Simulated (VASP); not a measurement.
A run of VASP 6.6.1 is set up as follows.

File INCAR:

```
  PREC = Accurate
  ENCUT = 520
  EDIFF = 1E-6
  ISMEAR = -1
  SIGMA = 0.1
  LREAL = F
  LASPH = T
  NELM = 100
  ALGO = Normal
  ISIF = 2
  LWAVE = F
  LCHARG = F
  GGA = PS
  NBANDS = 19
```

Contents of KPOINTS:

```
Automatic mesh
0
Gamma
  11 11 11
```

The input POSCAR:

```
Cr
1.0
    0.0000000000      2.5065700399      2.5065700399
    2.5065700399      0.0000000000      2.5065700399
    2.5065700399      2.5065700399      0.0000000000
Cr
2
Direct
    0.1250000000      0.1250000000      0.1250000000
    0.8750000000      0.8750000000      0.8750000000
```

Potentials or basis: VASP PAW PBE potentials, release 64 (Cr_pv).

Command:

```sh
$ cat potpaw_PBE.64/Cr_pv/POTCAR > POTCAR
$ mpirun -np 1 vasp_std > vasp.out
```

Question: Predict the band gap on the k mesh.

Answer: Zero (bands 12 and 13 overlap by 0.61 eV).

Question: What does it give for the pressure?

Answer: 0.3 GPa.

Caveat: the PAW data sets were made with another functional, which shifts forces and pressure a little; the run has no spin polarisation. Spin polarisation is off, so any magnetic state and its effect on volume and gap are missing.

Cost: the PBEsol single point behind this (2 atoms in its input) took 40 s of wall time on one MPI rank of Intel Xeon 8259CL. The host was shared, so the time is rough.
